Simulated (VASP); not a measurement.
# B16P16F (a cell with a defect) in VASP: settings compared

Aim: see how the results for B16P16F (a cell with a defect) move with the level of theory and the settings. Levels: PBE, r2SCAN. Tasks: single point.

All numbers are computed with VASP 6.6.1; they aren't measurements. Logs are shortened: lines on timing, memory, paths and dates and some standing lists are left out, and cuts for length are marked.

## Step 1: The cell of the first run

The cell holds a defect, 33 atoms: a = 7.878 Å, b = 7.878 Å, c = 7.878 Å, α = 109.47°, β = 109.47°, γ = 109.47°.

## Step 2: Single point, PBE

File INCAR:

```
  ALGO = Normal
  EDIFF = 1E-6
  ENCUT = 520
  GGA = PE
  GGA_COMPAT = F
  ISIF = 2
  ISMEAR = -1
  LASPH = T
  LCHARG = T
  LELF = T
  LREAL = Auto
  LVHAR = T
  LWAVE = F
  NBANDS = 90
  NELECT = 136.0
  NELM = 120
  PREC = Accurate
  SIGMA = 0.01
```

File KPOINTS:

```
Automatic mesh
0
Gamma
  1 1 1
  0.25 0.25 0.25
```

File POSCAR:

```
B16P16F
1.0
   -4.5480984000      4.5480984000     -4.5480984000
    4.5480984000      4.5480984000      4.5480984000
    4.5480984000     -4.5480984000     -4.5480984000
B P F
16 16 1
Direct
    0.0019125576      0.0036145876      0.0005254943
   -0.0028755974      0.2480868708      0.7512733234
   -0.0028874705      0.5012029863      0.4981312629
    0.0018962870      0.7504578177      0.2536590897
    0.2463730776     -0.0002700030      0.7473932402
    0.2502621755      0.2480848919      0.4981436857
    0.2463798936      0.4973443407      0.2497894505
    0.2403829917      0.7504836527      0.0005404457
    0.4995065630      0.0036146975      0.5029194179
    0.4995057935      0.2528676600      0.2536608487
    0.4995157976      0.4913394134      0.0005290123
    0.4995139287      0.7504746379      0.7413883130
    0.7586763074      0.0096262209      0.2596875433
    0.7526411478      0.2528665607      0.0005188982
    0.7487817326      0.4973501673      0.7474054431
    0.7526398285      0.7504613357      0.5029145807
   -0.0004950421      0.0004668984      0.7505169633
    0.0052849560      0.2562336822      0.5062987423
   -0.0004933930      0.5004626769      0.2505197557
   -0.0062443680      0.7504712299      0.0005283527
    0.2494980100      0.0004603023      0.5005225920
    0.2495132911      0.2504795191      0.2505283307
    0.2417504863      0.4927128446      0.0005278030
    0.2417345456      0.7504661729      0.7427555877
    0.4995447108      0.0082697199      0.2583163108
    0.4994953495      0.2447018297      0.0005156001
    0.4995193156      0.4927077875      0.7427646025
    0.4995011761      0.7504683716      0.4947655706
    0.7572981490      0.0082608151      0.0005372575
    0.7495123676      0.2504790793      0.7505249886
    0.7495040125      0.5004663048      0.5005287485
    0.7572685762      0.7504363802      0.2582847592
    0.4995498778      0.7505163037      0.0005413251
```

Potentials or basis: VASP PAW PBE potentials, release 64 (B, P, F).

Started as:

```bash
$ cat potpaw_PBE.64/B/POTCAR potpaw_PBE.64/P/POTCAR potpaw_PBE.64/F/POTCAR > POTCAR
$ mpirun -np 1 vasp_std > vasp.out
```

OUTCAR:

```text
EDIFF = 1E-6
   ENCUT = 520
   GGA = PE
   ISIF = 2
   ISMEAR = -1
   LASPH = T
   LREAL = Auto
   NELECT = 136.0
   NELM = 120
   PREC = Accurate

 ion  position               nearest neighbor table
   1  0.002  0.004  0.001-  29 1.94  22 1.95  17 1.95  20 1.97
   2  0.997  0.248  0.751-  23 1.94  30 1.96  17 1.96  18 1.97
   3  0.997  0.501  0.498-  24 1.94  31 1.96  19 1.96  18 1.97
   4  0.002  0.750  0.254-  32 1.94  19 1.95  21 1.95  20 1.97
   5  0.246  1.000  0.747-  24 1.94  17 1.95  21 1.95  26 1.97
   6  0.250  0.248  0.498-  27 1.94  21 1.96  22 1.96  18 1.97
[... 14 lines left out ...]
  21  0.249  0.000  0.501-   5 1.95   4 1.95   9 1.95   6 1.96
  22  0.250  0.250  0.251-  10 1.95   7 1.95   1 1.95   6 1.96
  23  0.242  0.493  0.001-   2 1.94   7 1.94   8 2.03  11 2.03  33 2.34
  24  0.242  0.750  0.743-   3 1.94   5 1.94   8 2.03  12 2.03  33 2.34
  25  0.500  0.008  0.258-  10 1.94   9 1.94  13 2.03   8 2.03  33 2.34
  26  0.499  0.245  0.001-  11 1.94   5 1.97  10 1.97  14 1.97
  27  0.500  0.493  0.743-   6 1.94  15 1.94  11 2.03  12 2.03  33 2.34
  28  0.500  0.750  0.495-  12 1.94   7 1.97  16 1.97   9 1.97
  29  0.757  0.008  0.001-  14 1.94   1 1.94  13 2.03  12 2.03  33 2.34
  30  0.750  0.250  0.751-  15 1.95  14 1.95   9 1.95   2 1.96
  31  0.750  0.500  0.501-  16 1.95  10 1.95  15 1.95   3 1.96
  32  0.757  0.750  0.258-   4 1.94  16 1.94  11 2.03  13 2.03  33 2.34
  33  0.500  0.751  0.001-  29 2.34  25 2.34  32 2.34  24 2.34  27 2.34  23 2.34

  LATTYP: Found a body centered cubic cell.
 ALAT       =     9.0961968000

  Lattice vectors:

 A1 = (  -4.5480984000,   4.5480984000,  -4.5480984000)
 A2 = (   4.5480984000,   4.5480984000,   4.5480984000)
 A3 = (   4.5480984000,  -4.5480984000,  -4.5480984000)

Analysis of symmetry for initial positions (statically):
=====================================================================
 Subroutine PRICEL returns:
 Original cell was already a primitive cell.

 Routine SETGRP: Setting up the symmetry group for a
 body centered cubic supercell.

 Subroutine GETGRP returns: Found  1 space group operations
 (whereof  1 operations were pure point group operations)
 out of a pool of 48 trial point group operations.

The static configuration has the point symmetry C_1 .

Analysis of symmetry for dynamics (positions and initial velocities):
=====================================================================
[... 150 lines left out ...]
   EDIFFG = 0.1E-04   stopping-criterion for IOM
   NSW    =      0    number of steps for IOM
   IBRION =     -1    ionic relax: 0-MD 1-quasi-New 2-CG
   NFREE  =      0    steps in history (QN), initial steepest desc. (CG)
   ISIF   =      2    stress and relaxation
   ISYM   =      2    0-nonsym 1-usesym 2-fastsym
   POTIM  = 0.5000    time-step for ionic-motion
   TEBEG  =    0.0;   TEEND  =   0.0 temperature during run
   PSTRESS=    0.0 pullay stress
   NELECT =     136.0000    total number of electrons
   NUPDOWN=      -1.0000    fix difference up-down
   EMIN   =  10.00;   EMAX   =-10.00  energy-range for DOS
   EFERMI =   0.00;   METHOD = LEGACY
   ISMEAR =    -1;   SIGMA  =   0.01  broadening in eV -4-tet -1-fermi 0-gaus
   EFERMI_NEDOS =   21; number of points for ismear=-14 and -15
   IALGO  =     38    algorithm
   IMIX   =      4    mixing-type and parameters
     AMIX     =   0.40;   BMIX     =  1.00
     AMIX_MAG =   1.60;   BMIX_MAG =  1.00
  volume/ion in A,a.u.               =      11.40        76.95
  Fermi-wavevector in a.u.,A,eV,Ry     =   1.166106  2.203620 18.501239  1.359803
  Thomas-Fermi vector in A             =   2.302623
   LORBIT       =      0    0 simple, 1 ext, 2 COOP (PROOUT), +10 PAW based schemes
   GGA     = PE    functional components
   LHFCALC =     F    Hartree Fock is set to
   AEXX    =    0.0000 exact exchange contribution
   IVDW    =     0    specifies the selected vdW correction
   LEPSILON=     F    determine dielectric tensor
   LRPA    =     F    only Hartree local field effects (RPA)
 non-spin polarized calculation
  energy-cutoff  :      520.00
  volume of cell :      376.31
 maximum number of plane-waves:     10168
 NGX is ok and might be reduce to    60
   NGX = 29   NGY = 29   NGZ = 29

 number of electron     136.0000018 magnetization

 Free energy of the ion-electron system (eV)
  ---------------------------------------------------
  ext. energy  EPLUGINS =         0.00000000
  ---------------------------------------------------
  free energy    TOTEN  =      -196.21910401 eV

  energy without entropy =     -196.21910401  energy(sigma->0) =     -196.21910401

 E-fermi :   7.1208     XC(G=0): -11.0070

 val. band max:        6.8181143746   @ k =   0.2500   0.2500   0.2500
 cond. band min:       9.9139364470   @ k =   0.2500   0.2500   0.2500
 fundamental gap:      3.0958220723
 Fermi energy:         7.1208063352

 k-point     1 :       0.2500    0.2500    0.2500
  band No.  band energies     occupation
      1     -16.5138      2.00000
      2      -6.9328      2.00000
      3      -6.9326      2.00000
      4      -6.9326      2.00000
      5      -6.2969      2.00000
      6      -4.3751      2.00000
[... 72 lines left out ...]
     79      10.3578      0.00000
     80      10.8426      0.00000
 [bands above 80 left out]

------------------------ aborting loop because EDIFF is reached ----------------------------------------

  FORCE on cell =-STRESS in cart. coord.  units (eV):
  Direction    XX          YY          ZZ          XY          YZ          ZX
  --------------------------------------------------------------------------------------
  -------------------------------------------------------------------------------------
  Total       24.1547102     24.1535384     24.1518102     -0.0028146      0.0004542      0.0005033
  in kB      102.8401888    102.8351997    102.8278421     -0.0119833      0.0019339      0.0021427
  external PRESSURE =     102.8344102 kB  Pullay stress =       0.0000000 kB

 VOLUME and BASIS-vectors are now :
 -----------------------------------------------------------------------------
  energy-cutoff  :      520.00
  volume of cell :      376.31
      direct lattice vectors                 reciprocal lattice vectors
    -4.548098400  4.548098400 -4.548098400     0.000000000  0.109936056 -0.109936056
     4.548098400  4.548098400  4.548098400     0.109936056  0.109936056  0.000000000
     4.548098400 -4.548098400 -4.548098400     0.109936056  0.000000000 -0.109936056

 POSITION                                       TOTAL-FORCE (eV/Angst)
 -----------------------------------------------------------------------------------
      0.01013      0.02275      0.00535        -0.000935     -0.003862      0.000215
      0.01017      2.24648     -6.82356        -0.000800      0.004244     -0.001373
      0.01010      4.54894     -4.52100        -0.000223      0.001558     -0.004530
      4.55820      2.26811      2.25087        -0.001126      0.000390      0.003398
      6.82556      2.26818      0.02712        -0.002884     -0.001098     -0.004189
      2.25570      0.00092     -2.27551         0.000992      0.000615     -0.000904
[... 25 lines left out ...]
      1.14363      5.68249     -1.20578         0.000227      0.003006     -0.015645
      1.14388      5.68296      1.13896        -0.000460     -0.000366     -0.000545
 -----------------------------------------------------------------------------------
    total drift:                                0.035394     -0.010855      0.012765

  FREE ENERGIE OF THE ION-ELECTRON SYSTEM (eV)
  ---------------------------------------------------
  free  energy   TOTEN  =      -196.2191040061 eV

  energy  without entropy=     -196.2191040061  energy(sigma->0) =     -196.21910401
```

OSZICAR:

```text
N       E                     dE             d eps       ncg     rms          rms(c)
DAV:   1     0.503669347697E+03    0.50367E+03   -0.61933E+04   180   0.137E+03
DAV:   2    -0.159030872094E+03   -0.66270E+03   -0.62534E+03   214   0.239E+02
DAV:   3    -0.207701618346E+03   -0.48671E+02   -0.47769E+02   224   0.592E+01
DAV:   4    -0.208755355826E+03   -0.10537E+01   -0.10464E+01   216   0.933E+00
DAV:   5    -0.208787427128E+03   -0.32071E-01   -0.32037E-01   216   0.142E+00    0.295E+01
DAV:   6    -0.197768531427E+03    0.11019E+02   -0.22798E+01   200   0.143E+01    0.165E+01
DAV:   7    -0.196340280784E+03    0.14283E+01   -0.48286E+00   216   0.596E+00    0.511E+00
DAV:   8    -0.196225235952E+03    0.11504E+00   -0.89562E-01   208   0.332E+00    0.166E+00
DAV:   9    -0.196210419772E+03    0.14816E-01   -0.10402E-01   248   0.141E+00    0.858E-01
DAV:  10    -0.196217132014E+03   -0.67122E-02   -0.38744E-02   200   0.550E-01    0.258E-01
DAV:  11    -0.196218797540E+03   -0.16655E-02   -0.24567E-03   200   0.195E-01    0.102E-01
DAV:  12    -0.196219065732E+03   -0.26819E-03   -0.49904E-04   216   0.738E-02    0.478E-02
DAV:  13    -0.196219098640E+03   -0.32908E-04   -0.26318E-04   208   0.572E-02    0.308E-02
DAV:  14    -0.196219103944E+03   -0.53042E-05   -0.38992E-05   200   0.239E-02    0.156E-02
DAV:  15    -0.196219103924E+03    0.20060E-07   -0.18672E-05   184   0.137E-02    0.270E-03
DAV:  16    -0.196219104006E+03   -0.82453E-07   -0.22513E-06   144   0.429E-03
   1 F= -.19621910E+03 E0= -.19621910E+03  d E =-.131047E-12
```

stdout:

```text
POSCAR found type information on POSCAR B P F
 POSCAR found :  3 types and      33 ions
 scaLAPACK will be used
 LDA part: xc-table for (Slater+PW92), standard interpolation
 POSCAR, INCAR and KPOINTS ok, starting setup
 FFT: planning ... GRIDC
 FFT: planning ... GRID_SOFT
 FFT: planning ... GRID
 WAVECAR not read
 entering main loop
 the old and the new charge density differ
 old charge density:   135.00000 new  136.00000
    0.295E+01
```

It took 2.5 min on 1 thread of Intel Xeon (Emerald Rapids), shared host; peak memory 0.47 GiB.

Results:

```
Free energy   : -196.2191 eV
Largest force : 0.016 eV/Å
```

Forces on the atoms (eV/Å):
```
B   -0.001 -0.004  0.000
B   -0.001  0.004 -0.001
B    0.000  0.002 -0.005
B   -0.001  0.000  0.003
B   -0.003 -0.001 -0.004
B    0.001  0.001 -0.001
B   -0.003  0.004  0.001
B   -0.006  0.006 -0.005
B   -0.005  0.001 -0.001
B   -0.005  0.001 -0.002
B    0.003  0.003  0.004
B    0.005 -0.004 -0.004
B   -0.007 -0.005  0.005
B   -0.002 -0.003 -0.001
B    0.001 -0.001  0.001
B   -0.002  0.001  0.003
P    0.007 -0.002  0.002
P    0.000  0.001  0.000
P    0.006 -0.002  0.001
P   -0.001  0.001 -0.001
P    0.006  0.000  0.002
P    0.006 -0.002  0.001
P   -0.001 -0.015 -0.001
P   -0.002  0.001  0.015
P    0.014 -0.004  0.003
P    0.000  0.000 -0.001
P   -0.016  0.001  0.000
P   -0.001  0.002  0.001
P   -0.004  0.016  0.000
P    0.006 -0.002  0.001
P    0.006 -0.001  0.001
P    0.000  0.003 -0.016
F    0.000  0.000 -0.001
```

Caveat: the k points lie up to 0.98 Å⁻¹ apart, too coarse for converged energies, forces and pressures; the cell carries a net charge on a neutralising background, which shifts energy and pressure; the cell is charged against a uniform background, so pressure and absolute levels hang on convention.

[end of part 1 of 2]
